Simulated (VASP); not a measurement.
# BeSn2S3 (R-3m) in VASP: single point with PBE

Aim: the single point of BeSn2S3 with PBE.

Program: VASP 6.6.1. These are calculated values, not measurements. Logs are shortened: lines on timing, memory, paths and dates and some standing lists are left out, and cuts for length are marked.

## Step 1: The cell of the first run

The structure is trigonal, space group R-3m (No. 166). The conventional cell has a = 6.842 Å, b = 6.842 Å, c = 9.546 Å, α = 90.00°, β = 90.00°, γ = 120.00°. Within 3.3 Å of Be (site symmetry -3m) lie 6 S at 2.54 Å and 2 Sn at 3.25 Å. Within 3.4 Å of Sn (site symmetry 3m) lie 3 S at 2.58 Å and 1 Sn at 3.05 Å and 1 Be at 3.25 Å. S (site symmetry 2/m) has 2 Be at 2.54 Å and 2 Sn at 2.58 Å and 4 S at 3.42 Å within 3.5 Å.

The cell was generated, and may not be a known phase.

## Step 2: Single point, PBE

Contents of INCAR:

```
PREC     = Accurate       # precision mode
ENCUT    = 600            # plane-wave cutoff, eV
EDIFF    = 1E-6           # SCF threshold, eV
ISMEAR   = 0              # smearing method
SIGMA    = 0.15           # smearing width, eV
LREAL    = F              # projectors in reciprocal space
LASPH    = T              # aspherical terms in the spheres
NELM     = 120            # most SCF steps
ALGO     = Normal         # electronic algorithm
ISIF     = 2              # what is computed and relaxed
LWAVE    = F              # write WAVECAR
LCHARG   = F              # write CHGCAR
GGA      = PE             # functional
NBANDS   = 33             # bands
GGA_COMPAT= F
```

Contents of KPOINTS:

```
regular mesh
0
Gamma
  3 3 3
```

Contents of POSCAR:

```
BeSn2S3
1.0
    3.4208530191      1.9750304115      3.1819095069
   -3.4208530191      1.9750304115      3.1819095069
    0.0000000000     -3.9500608229      3.1819095069
Be Sn S
1 2 3
Direct
    0.5000000000      0.5000000000      0.5000000000
    0.1597943166      0.1597943166      0.1597943166
    0.8402056834      0.8402056834      0.8402056834
    0.0000000000      0.5000000000      0.5000000000
    0.5000000000      0.0000000000      0.5000000000
    0.5000000000      0.5000000000      0.0000000000
```

Potentials or basis: VASP PAW PBE potentials, release 64 (Be, Sn_d, S).

Run with:

```
> cat potpaw_PBE.64/Be/POTCAR potpaw_PBE.64/Sn_d/POTCAR potpaw_PBE.64/S/POTCAR > POTCAR
> mpirun -np 1 vasp_std > vasp.out
```

OUTCAR:

```text
PREC = Accurate
   ENCUT = 600
   EDIFF = 1E-6
   ISMEAR = 0
   LREAL = F
   LASPH = T
   NELM = 120
   ISIF = 2
   GGA = PE

 ion  position               nearest neighbor table
   1  0.500  0.500  0.500-   6 2.54   6 2.54   4 2.54   5 2.54   5 2.54   4 2.54
   2  0.160  0.160  0.160-   4 2.58   5 2.58   6 2.58   3 3.05
   3  0.840  0.840  0.840-   4 2.58   5 2.58   6 2.58   2 3.05
   4  0.000  0.500  0.500-   1 2.54   1 2.54   3 2.58   2 2.58
   5  0.500  0.000  0.500-   1 2.54   1 2.54   3 2.58   2 2.58
   6  0.500  0.500  0.000-   1 2.54   1 2.54   3 2.58   2 2.58

  LATTYP: Found a trigonal (rhomboedric) cell.
 ALAT       =     5.0722311279
 COS(alpha) =     0.0902946370

  Lattice vectors:

 A1 = (   3.4208530191,   1.9750304115,   3.1819095069)
 A2 = (  -3.4208530191,   1.9750304115,   3.1819095069)
 A3 = (   0.0000000000,  -3.9500608229,   3.1819095069)

Analysis of symmetry for initial positions (statically):
=====================================================================
 Subroutine PRICEL returns:
 Original cell was already a primitive cell.

 Routine SETGRP: Setting up the symmetry group for a
 trigonal (rhombohedral) supercell.

 Subroutine GETGRP returns: Found 12 space group operations
 (whereof 12 operations were pure point group operations)
 out of a pool of 12 trial point group operations.

The static configuration has the point symmetry D_3d.

Analysis of symmetry for dynamics (positions and initial velocities):
=====================================================================
 Subroutine PRICEL returns:
 Original cell was already a primitive cell.

 Routine SETGRP: Setting up the symmetry group for a
 trigonal (rhombohedral) supercell.

 Subroutine GETGRP returns: Found 12 space group operations
 (whereof 12 operations were pure point group operations)
 out of a pool of 12 trial point group operations.

The dynamic configuration has the point symmetry D_3d.

 Subroutine INISYM returns: Found 12 space group operations
 (whereof 12 operations are pure point group operations),
 and found     1 'primitive' translations

----------------------------------------------------------------------------------------

                                     Primitive cell

  volume of cell :     128.9874

  direct lattice vectors                    reciprocal lattice vectors
     3.420853019  1.975030411  3.181909507     0.146162374  0.084386886  0.104758898
[... 78 lines left out ...]
   NSW    =      0    number of steps for IOM
   IBRION =     -1    ionic relax: 0-MD 1-quasi-New 2-CG
   NFREE  =      0    steps in history (QN), initial steepest desc. (CG)
   ISIF   =      2    stress and relaxation
   ISYM   =      2    0-nonsym 1-usesym 2-fastsym
   POTIM  = 0.5000    time-step for ionic-motion
   TEBEG  =    0.0;   TEEND  =   0.0 temperature during run
   PSTRESS=    0.0 pullay stress
   NELECT =      48.0000    total number of electrons
   NUPDOWN=      -1.0000    fix difference up-down
   EMIN   =  10.00;   EMAX   =-10.00  energy-range for DOS
   EFERMI =   0.00;   METHOD = LEGACY
   ISMEAR =     0;   SIGMA  =   0.15  broadening in eV -4-tet -1-fermi 0-gaus
   EFERMI_NEDOS =   21; number of points for ismear=-14 and -15
   IALGO  =     38    algorithm
   IMIX   =      4    mixing-type and parameters
     AMIX     =   0.40;   BMIX     =  1.00
     AMIX_MAG =   1.60;   BMIX_MAG =  1.00
  volume/ion in A,a.u.               =      21.50       145.07
  Fermi-wavevector in a.u.,A,eV,Ry     =   1.177532  2.225213 18.865597  1.386582
  Thomas-Fermi vector in A             =   2.313877
   LORBIT       =      0    0 simple, 1 ext, 2 COOP (PROOUT), +10 PAW based schemes
   GGA     = PE    functional components
   LHFCALC =     F    Hartree Fock is set to
   AEXX    =    0.0000 exact exchange contribution
   IVDW    =     0    specifies the selected vdW correction
   LEPSILON=     F    determine dielectric tensor
   LRPA    =     F    only Hartree local field effects (RPA)
 non-spin polarized calculation
 Gauss-broadening in eV      SIGMA  =   0.15
  energy-cutoff  :      600.00
  volume of cell :      128.99
 maximum number of plane-waves:      4333
 NGX is ok and might be reduce to    42

 number of electron      47.9999979 magnetization

 Free energy of the ion-electron system (eV)
  ---------------------------------------------------
  ext. energy  EPLUGINS =         0.00000000
  ---------------------------------------------------
  free energy    TOTEN  =       -24.77712652 eV

  energy without entropy =      -24.77702889  energy(sigma->0) =      -24.77707770

 E-fermi :   6.0136     XC(G=0):  -9.7526

 val. band max:        5.6704173748   @ k =   0.0000   0.0000   0.0000
 cond. band min:       6.3261580395   @ k =   0.0000   0.0000   0.0000
 fundamental gap:      0.6557406647
 Fermi energy:         6.0136069951

 k-point     1 :       0.0000    0.0000    0.0000
  band No.  band energies     occupation
      1     -15.8656      2.00000
      2     -15.8435      2.00000
      3     -15.8435      2.00000
      4     -15.8345      2.00000
      5     -15.8345      2.00000
      6     -15.7998      2.00000
[... 205 lines left out ...]
     32      10.6983      0.00000
     33      12.4875      0.00000

------------------------ aborting loop because EDIFF is reached ----------------------------------------

  FORCE on cell =-STRESS in cart. coord.  units (eV):
  Direction    XX          YY          ZZ          XY          YZ          ZX
  --------------------------------------------------------------------------------------
  -------------------------------------------------------------------------------------
  Total        0.1627425      0.1627425      0.1799439      0.0000000      0.0000000      0.0000000
  in kB        2.0214562      2.0214562      2.2351175      0.0000000      0.0000000      0.0000000
  external PRESSURE =       2.0926766 kB  Pullay stress =       0.0000000 kB

 VOLUME and BASIS-vectors are now :
 -----------------------------------------------------------------------------
  energy-cutoff  :      600.00
  volume of cell :      128.99
      direct lattice vectors                 reciprocal lattice vectors
     3.420853019  1.975030411  3.181909507     0.146162374  0.084386886  0.104758898
    -3.420853019  1.975030411  3.181909507    -0.146162374  0.084386886  0.104758898
     0.000000000 -3.950060823  3.181909507     0.000000000 -0.168773772  0.104758898

 POSITION                                       TOTAL-FORCE (eV/Angst)
 -----------------------------------------------------------------------------------
      0.00000      0.00000      4.77286         0.000000     -0.000000      0.000000
      0.00000      0.00000      1.52535         0.000000      0.000000      0.024840
      0.00000      0.00000      8.02038         0.000000     -0.000000     -0.024840
     -1.71043     -0.98752      3.18191         0.000000     -0.000000      0.000000
      1.71043     -0.98752      3.18191        -0.000000     -0.000000      0.000000
      0.00000      1.97503      3.18191         0.000000     -0.000000      0.000000
 -----------------------------------------------------------------------------------
    total drift:                                0.000000     -0.000000      0.000000

  FREE ENERGIE OF THE ION-ELECTRON SYSTEM (eV)
  ---------------------------------------------------
  free  energy   TOTEN  =       -24.7771265179 eV

  energy  without entropy=      -24.7770288851  energy(sigma->0) =      -24.77707770
```

OSZICAR:

```text
N       E                     dE             d eps       ncg     rms          rms(c)
DAV:   1     0.486368784242E+03    0.48637E+03   -0.23816E+04   404   0.197E+03
DAV:   2     0.527488648126E+02   -0.43362E+03   -0.40952E+03   396   0.516E+02
DAV:   3    -0.209699738090E+02   -0.73719E+02   -0.69314E+02   487   0.172E+02
DAV:   4    -0.257354358132E+02   -0.47655E+01   -0.47118E+01   480   0.453E+01
DAV:   5    -0.259122697978E+02   -0.17683E+00   -0.17652E+00   503   0.897E+00    0.100E+01
DAV:   6    -0.248171983981E+02    0.10951E+01   -0.17141E+00   573   0.850E+00    0.676E+00
DAV:   7    -0.247814467680E+02    0.35752E-01   -0.67555E-01   528   0.362E+00    0.309E+00
DAV:   8    -0.247793147458E+02    0.21320E-02   -0.88071E-02   479   0.210E+00    0.319E-01
DAV:   9    -0.247769166969E+02    0.23980E-02   -0.12433E-02   527   0.873E-01    0.124E-01
DAV:  10    -0.247770885234E+02   -0.17183E-03   -0.15255E-03   446   0.227E-01    0.679E-02
DAV:  11    -0.247771294301E+02   -0.40907E-04   -0.28613E-04   567   0.113E-01    0.170E-02
DAV:  12    -0.247771265433E+02    0.28868E-05   -0.14781E-05   471   0.223E-02    0.698E-03
DAV:  13    -0.247771265179E+02    0.25358E-07   -0.31026E-06   398   0.926E-03
   1 F= -.24777127E+02 E0= -.24777078E+02  d E =-.976328E-04
```

stdout:

```text
POSCAR found type information on POSCAR BeSnS
 POSCAR found :  3 types and       6 ions
 scaLAPACK will be used
 LDA part: xc-table for (Slater+PW92), standard interpolation
 POSCAR, INCAR and KPOINTS ok, starting setup
 FFT: planning ... GRIDC
 FFT: planning ... GRID_SOFT
 FFT: planning ... GRID
 WAVECAR not read
 entering main loop
```

Wall time 36 s (1 thread of Intel Xeon (Emerald Rapids), shared host); peak memory 0.26 GiB.

What came out:

```yaml
Free_energy: -24.7771 eV
Pressure: 0.2 GPa
Largest_force: 0.025 eV/Å
Band_gap_on_the_k_mesh: 0.66 eV
```

Forces on the atoms (eV/Å):
```
Be   0.000  0.000  0.000
Sn   0.000  0.000  0.025
Sn   0.000  0.000 -0.025
S    0.000  0.000  0.000
S    0.000  0.000  0.000
S    0.000  0.000  0.000
```

Levels at points of the mesh, in eV from the valence-band top:
```
           k point  band 21  band 22  band 23  band 24  band 25  band 26  band 27  band 28
(0.00, 0.00, 0.00)    -1.09    -1.09    -0.89     0.00     0.66     0.74     0.74     0.86
```

Caveat: semilocal functionals underestimate gaps, and a narrow one can read as zero; spin-orbit coupling is left out, which moves the levels of the heavy elements.
